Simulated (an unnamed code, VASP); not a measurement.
## Ta2W: VASP beside the unnamed code

```
Ta W
1.0
    -1.62367   -2.33041    0.00307
    -4.89023    2.34382    0.00959
    -1.61515    0.00282   -6.88375
Ta W
4 2
Direct
  0.08205 0.08201 0.67305
  0.58214 0.58204 0.67309
  0.41789 0.41800 0.32694
  0.91787 0.91796 0.32691
  0.25000 0.24997 0.00003
  0.75005 0.75003 0.99999
```

Change from the starting cell: cell x2, atoms moved at random (sigma 0.15 Å) and cell strained at random (1.5 %), then relaxed without symmetry.

Alike in both runs: functional PBE; k mesh 8 × 4 × 4; occupations gaussian, width 0.2 eV; no spin polarisation.

The unnamed code relaxed the structure, and its values are those at the end. VASP's run is a single point on that final structure, the one shown.

|  | VASP | unnamed code |
| --- | --- | --- |
| version | VASP 6.6.1 | unnamed code |
| potentials or method | VASP PAW PBE potentials, release 64 (Ta_pv, W_sv) | scalar-relativistic, plane waves, PAW |
| plane-wave cutoff (eV) | 520 | 420 |
| valence electrons in the cell | 72 | 80 |

|  | VASP | unnamed code | unnamed code less VASP |
| --- | --- | --- | --- |
| gap on the k mesh at the Fermi level (eV) | none | none | - |
| pressure (GPa) | 0.2 | -0.1 | -0.23 |
| rms of the force components (eV/Å) | 0.005 | 0.004 | -0.0010 |

A gap of «none» marks a metal or a gap that the smearing closes. VASP's potentials hold 72 valence electrons a cell and the unnamed code's 80, so a difference there can come from the potentials and not from the codes.

Neither program's run includes spin-orbit coupling.

Run times:

|  | VASP | unnamed code |
| --- | --- | --- |
| wall time | not given | 118 s |
| run on | 1 core | 1 thread |
| processor | AMD EPYC 9R45 (Zen 5) | Intel Xeon 6975P-C (Granite Rapids) |
| launch command | `mpirun -np 1 vasp_std > vasp.out` | `dft run input.yaml --threads 1 --pin off --max-ram 3072MiB --backend cpu --events-out ev --progress --plain --runs-dir out` |

Each time is that of a single run on a shared host, so it is rough. The unnamed code's time covers its whole relaxation, of 7 steps. The unnamed code was a development build. These times show the scale of the cost.
